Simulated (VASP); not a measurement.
BP: single point with PBE

The system is BP.

```xyz
2
Lattice="0.0000 2.2690 2.2690 2.2690 0.0000 2.2690 2.2690 2.2690 0.0000" Properties=species:S:1:pos:R:3 pbc="T T T"
P     3.4088    3.4054    3.4057
B    -0.0051   -0.0165    0.0055
```

This cell differs from its parent crystal: atoms moved at random.

- Program: VASP 6.6.1
- Task: single point
- Functional: PBE
- Potentials or basis: VASP PAW PBE potentials, release 64 (P, B)
- Cutoff: 520 eV
- k mesh: 8 × 8 × 8
- Occupations: gaussian, width 0.02 eV
- Spin: no spin polarisation
- Further INCAR settings: ALGO = Normal; EDIFF = 1e-07

- Pressure: 1.0 GPa
- Largest force: 0.403 eV/Å
- Band gap on the k mesh: 1.09 eV (least direct gap 3.11 eV)

Forces in eV/Å, atoms in the order of the input:
```
P   -0.195 -0.350  0.052
B    0.195  0.350 -0.052
```

Stress tensor (GPa, compression positive):
```
 0.96 -0.13  0.91
-0.13  0.93  0.51
 0.91  0.51  0.97
```

Levels at points of the mesh, in eV from the valence-band top:
| k point | band 1 | band 2 | band 3 | band 4 | band 5 | band 6 | band 7 | band 8 |
| --- | --- | --- | --- | --- | --- | --- | --- | --- |
| (0.00, 0.00, 0.00) | -15.64 | -0.33 | -0.20 | 0.00 | 3.11 | 3.24 | 3.33 | 7.20 |
| (0.50, 0.00, 0.00) | -12.32 | -9.20 | -2.04 | -1.83 | 3.60 | 4.39 | 4.67 | 9.94 |
| (0.00, 0.50, 0.00) | -12.30 | -9.23 | -2.02 | -1.82 | 3.61 | 4.42 | 4.69 | 9.96 |
| (0.00, 0.00, 0.50) | -12.34 | -9.14 | -2.01 | -1.90 | 3.59 | 4.42 | 4.56 | 9.92 |
| (0.50, 0.50, 0.50) | -12.29 | -9.27 | -1.99 | -1.84 | 3.61 | 4.47 | 4.67 | 9.98 |
| (0.50, 0.50, 0.00) | -10.78 | -8.76 | -4.30 | -4.28 | 1.15 | 1.48 | 11.95 | 11.95 |
| (0.00, 0.50, 0.50) | -10.78 | -8.76 | -4.32 | -4.26 | 1.15 | 1.48 | 11.94 | 11.96 |
| (0.50, 0.00, 0.50) | -10.78 | -8.76 | -4.34 | -4.24 | 1.15 | 1.49 | 11.93 | 11.96 |

Wall time 36 s on 1 thread of Intel(R) Xeon(R) Platinum 8259CL CPU @ 2.50GHz (Skylake/Cascade Lake), on a shared host, peak memory 0.17 GiB.

Caveat: the cell differs from its parent crystal (atoms moved at random). A k mesh can miss the band edges.
